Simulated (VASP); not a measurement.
# Pr2F (P6/mmm) in VASP: a series of runs, part 2 of 2

VASP 6.6.1. Earlier steps stand in the parts before.

**5. Single point, PBE**

This run uses another cell than the first one: it holds 6 atoms, not 3.

INCAR reads:

```
PREC = Accurate ; ENCUT = 600
EDIFF = 1E-6 ; ISMEAR = 0
SIGMA = 0.2 ; LREAL = F
LASPH = T ; NELM = 200
ALGO = Normal ; ISIF = 2
LWAVE = F ; LCHARG = T
GGA = PE ; LELF = T
LVHAR = T ; NBANDS = 38
GGA_COMPAT = F ; LMAXMIX = 6
```

KPOINTS reads:

```
Automatic mesh
0
Gamma
  6 4 4
```

POSCAR reads:

```
Pr2F
1.0
    0.0000000000      0.0000000000      3.4006136111
    5.1500123632      0.0000000000      0.0000000000
    0.0000000000      8.9200830727      0.0000000000
Pr F
4 2
Direct
    0.5000000000      1.0000000000      0.3333333333
    0.5000000000      0.5000000000      0.8333333333
    0.5000000000      0.5000000000      0.1666666667
    0.5000000000      1.0000000000      0.6666666667
    0.5000000000      1.0000000000      0.0000000000
    0.5000000000      0.5000000000      0.5000000000
```

Potentials or basis: VASP PAW PBE potentials, release 64 (Pr_3, F), 4f in core.

Command:

```bash
cat potpaw_PBE.64/Pr_3/POTCAR potpaw_PBE.64/F/POTCAR > POTCAR
mpirun -np 1 vasp_std > vasp.out
```

OUTCAR:

```text
PREC = Accurate
   ENCUT = 600
   EDIFF = 1E-6
   ISMEAR = 0
   LREAL = F
   LASPH = T
   NELM = 200
   ISIF = 2
   GGA = PE

 ion  position               nearest neighbor table
   1  0.500  0.000  0.333-   3 2.97   3 2.97   4 2.97
   2  0.500  0.500  0.833-   4 2.97   4 2.97   3 2.97
   3  0.500  0.500  0.167-   1 2.97   1 2.97   2 2.97
   4  0.500  0.000  0.667-   2 2.97   2 2.97   1 2.97
   5  0.500  0.000  0.000-
   6  0.500  0.500  0.500-

  LATTYP: Found a simple orthorhombic cell.
 ALAT       =     3.4006136111
 B/A-ratio  =     1.5144362025
 C/A-ratio  =     2.6230804475

  Lattice vectors:

 A1 = (   0.0000000000,   0.0000000000,   3.4006136111)
 A2 = (   5.1500123632,   0.0000000000,   0.0000000000)
 A3 = (   0.0000000000,   8.9200830727,   0.0000000000)

Analysis of symmetry for initial positions (statically):
=====================================================================
 Subroutine PRICEL returns following result:

  LATTYP: Found a hexagonal cell.
 ALAT       =     5.1500123632
 C/A-ratio  =     0.6603117374

  Lattice vectors:

 A1 = (  -5.1500123632,  -0.0000000000,   0.0000000000)
 A2 = (   2.5750061816,  -4.4600415363,   0.0000000000)
 A3 = (   0.0000000000,   0.0000000000,   3.4006136111)

   2 primitive cells build up your supercell.

 Routine SETGRP: Setting up the symmetry group for a
 simple orthorhombic supercell.

 Subroutine GETGRP returns: Found  8 space group operations
 (whereof  8 operations were pure point group operations)
 out of a pool of  8 trial point group operations.

The static configuration has the point symmetry D_2h.

Analysis of symmetry for dynamics (positions and initial velocities):
=====================================================================
 Subroutine PRICEL returns following result:

  LATTYP: Found a hexagonal cell.
[... 140 lines left out ...]
     AMIX_MAG =   1.60;   BMIX_MAG =  1.00
  volume/ion in A,a.u.               =      26.04       175.70
  Fermi-wavevector in a.u.,A,eV,Ry     =   1.176628  2.223505 18.836647  1.384454
  Thomas-Fermi vector in A             =   2.312989
   LORBIT       =      0    0 simple, 1 ext, 2 COOP (PROOUT), +10 PAW based schemes
   GGA     = PE    functional components
   LHFCALC =     F    Hartree Fock is set to
   AEXX    =    0.0000 exact exchange contribution
   IVDW    =     0    specifies the selected vdW correction
   LEPSILON=     F    determine dielectric tensor
   LRPA    =     F    only Hartree local field effects (RPA)
 non-spin polarized calculation
 Gauss-broadening in eV      SIGMA  =   0.20
  energy-cutoff  :      600.00
  volume of cell :      156.22
 maximum number of plane-waves:      5248
 NGX is ok and might be reduce to    28

 number of electron      57.9999980 magnetization

 Free energy of the ion-electron system (eV)
  ---------------------------------------------------
  ext. energy  EPLUGINS =         0.00000000
  ---------------------------------------------------
  free energy    TOTEN  =       -25.14703512 eV

  energy without entropy =      -25.01369220  energy(sigma->0) =      -25.08036366

 E-fermi :   3.6367     XC(G=0):  -9.6448

 val. band max:        3.5923956837   @ k =   0.3333   0.2500   0.5000
 cond. band min:       3.6711760794   @ k =   0.0000   0.2500   0.0000
 fundamental gap:      0.0787803957
 Fermi energy:         3.6367010984

 k-point     1 :       0.0000    0.0000    0.0000
  band No.  band energies     occupation
      1     -33.5994      2.00000
      2     -33.3734      2.00000
      3     -33.1368      2.00000
      4     -32.8878      2.00000
      5     -19.9402      2.00000
      6     -19.8830      2.00000
[... 973 lines left out ...]
     37       7.1549      0.00000
     38       7.1549      0.00000

 [... further k-points ...]

------------------------ aborting loop because EDIFF is reached ----------------------------------------

  FORCE on cell =-STRESS in cart. coord.  units (eV):
  Direction    XX          YY          ZZ          XY          YZ          ZX
  --------------------------------------------------------------------------------------
  -------------------------------------------------------------------------------------
  Total        0.0635131      0.9057596     -0.1783648      0.0000000      0.0000000      0.0000000
  in kB        0.6513872      9.2894303     -1.8293015      0.0000000      0.0000000      0.0000000
  external PRESSURE =       2.7038387 kB  Pullay stress =       0.0000000 kB

 VOLUME and BASIS-vectors are now :
 -----------------------------------------------------------------------------
  energy-cutoff  :      600.00
  volume of cell :      156.22
      direct lattice vectors                 reciprocal lattice vectors
     0.000000000  0.000000000  3.400613611     0.000000000  0.000000000  0.294064576
     5.150012363  0.000000000  0.000000000     0.194174291  0.000000000  0.000000000
     0.000000000  8.920083073  0.000000000     0.000000000  0.112106579  0.000000000

 POSITION                                       TOTAL-FORCE (eV/Angst)
 -----------------------------------------------------------------------------------
      0.00000      2.97336      1.70031         0.000000      0.080658     -0.000000
      2.57501      7.43340      1.70031        -0.000000      0.080658     -0.000000
      2.57501      1.48668      1.70031        -0.000000     -0.080658      0.000000
      0.00000      5.94672      1.70031         0.000000     -0.080658      0.000000
      0.00000      0.00000      1.70031         0.000000     -0.000000     -0.000000
      2.57501      4.46004      1.70031         0.000000     -0.000000     -0.000000
 -----------------------------------------------------------------------------------
    total drift:                                0.000000     -0.000000      0.000000

  FREE ENERGIE OF THE ION-ELECTRON SYSTEM (eV)
  ---------------------------------------------------
  free  energy   TOTEN  =       -25.1470351192 eV

  energy  without entropy=      -25.0136922012  energy(sigma->0) =      -25.08036366
```

OSZICAR:

```text
N       E                     dE             d eps       ncg     rms          rms(c)
DAV:   1     0.558546654506E+03    0.55855E+03   -0.30930E+04  2744   0.160E+03
DAV:   2     0.182911339914E+02   -0.54026E+03   -0.52660E+03  3110   0.389E+02
DAV:   3    -0.230254503362E+02   -0.41317E+02   -0.40214E+02  3930   0.969E+01
DAV:   4    -0.261927492983E+02   -0.31673E+01   -0.31123E+01  4388   0.203E+01
DAV:   5    -0.262842086165E+02   -0.91459E-01   -0.91088E-01  3656   0.332E+00    0.113E+01
DAV:   6    -0.253455435362E+02    0.93867E+00   -0.54790E+00  3324   0.937E+00    0.646E+00
DAV:   7    -0.251923430403E+02    0.15320E+00   -0.88242E-01  3478   0.442E+00    0.311E+00
DAV:   8    -0.251428310383E+02    0.49512E-01   -0.18683E-01  3768   0.243E+00    0.392E-01
DAV:   9    -0.251467620545E+02   -0.39310E-02   -0.15775E-02  4048   0.504E-01    0.127E-01
DAV:  10    -0.251470516345E+02   -0.28958E-03   -0.69510E-04  3472   0.154E-01    0.213E-02
DAV:  11    -0.251470376719E+02    0.13963E-04   -0.62312E-05  3662   0.352E-02    0.820E-03
DAV:  12    -0.251470361808E+02    0.14911E-05   -0.90315E-06  3060   0.128E-02    0.427E-03
DAV:  13    -0.251470349516E+02    0.12292E-05   -0.14035E-06  2248   0.571E-03    0.592E-04
DAV:  14    -0.251470351192E+02   -0.16759E-06   -0.12667E-07  1794   0.178E-03
   1 F= -.25147035E+02 E0= -.25080364E+02  d E =-.133343E+00
```

Wall time 2.2 min (1 thread of AMD EPYC 9R45 (Zen 5), shared host); peak memory 0.36 GiB.

What came out:

* Free energy: -25.1470 eV
* Pressure: 0.3 GPa
* Largest force: 0.081 eV/Å
* Band gap on the k mesh: zero (bands 29 and 30 overlap by 1.43 eV)

Forces on the atoms (eV/Å):
```
Pr   0.000  0.081  0.000
Pr   0.000  0.081  0.000
Pr   0.000 -0.081  0.000
Pr   0.000 -0.081  0.000
F    0.000  0.000  0.000
F    0.000  0.000  0.000
```

Stress tensor (GPa, compression positive):
```
 0.07  0.00  0.00
 0.00  0.93  0.00
 0.00  0.00 -0.18
```

Caveat: spin-orbit coupling is left out, which moves the levels of the heavy elements; the 4f electrons are frozen in the core, so they carry no moment and show no levels; the run has no spin polarisation. With open d or f shells a metallic result of PBE can be an artefact of self-interaction; +U or a hybrid may open a gap.

**6. The runs side by side**

| task | cell | k mesh | smearing | gap on the mesh (eV) | pressure (GPa) |
| --- | --- | --- | --- | --- | --- |
| single point | a = 4.857, b = 4.857, c = 3.389 Å, angles 90.0, 90.0, 120.0°, 3 atoms, atomic positions A | 6 × 6 × 6 | gaussian 0.1 eV | none | 6.4 |
| single point | a = 5.203, b = 5.203, c = 3.379 Å, angles 90.0, 90.0, 120.0°, 3 atoms, atomic positions A | 6 × 6 × 6 | gaussian 0.1 eV | none | -0.1 |
| relaxation of cell and atoms | relaxed from a = 4.857, b = 4.857, c = 3.389 Å, angles 90.0, 90.0, 120.0°, 3 atoms, atomic positions A | 6 × 6 × 6 | gaussian 0.1 eV | none | 0.0 |
| single point | a = 3.401, b = 5.150, c = 8.920 Å, 6 atoms, atomic positions B | 6 × 4 × 4 | gaussian 0.2 eV | none | 0.3 |

Alike in all rows: level PBE; potentials or basis VASP PAW PBE potentials, release 64 (Pr_3, F), 4f in core; no spin polarisation; cutoff (eV) 600.

Caveats: spin-orbit coupling is left out, which moves the levels of the heavy elements; the 4f electrons are frozen in the core, so they carry no moment and show no levels; the run has no spin polarisation; the stress differs along the axes, from 1 to 9 GPa (at least some runs).

Absolute energies hang on the potentials; compare differences alone.

The gap in the log of VASP goes by the Fermi energy; the results here count the filled bands.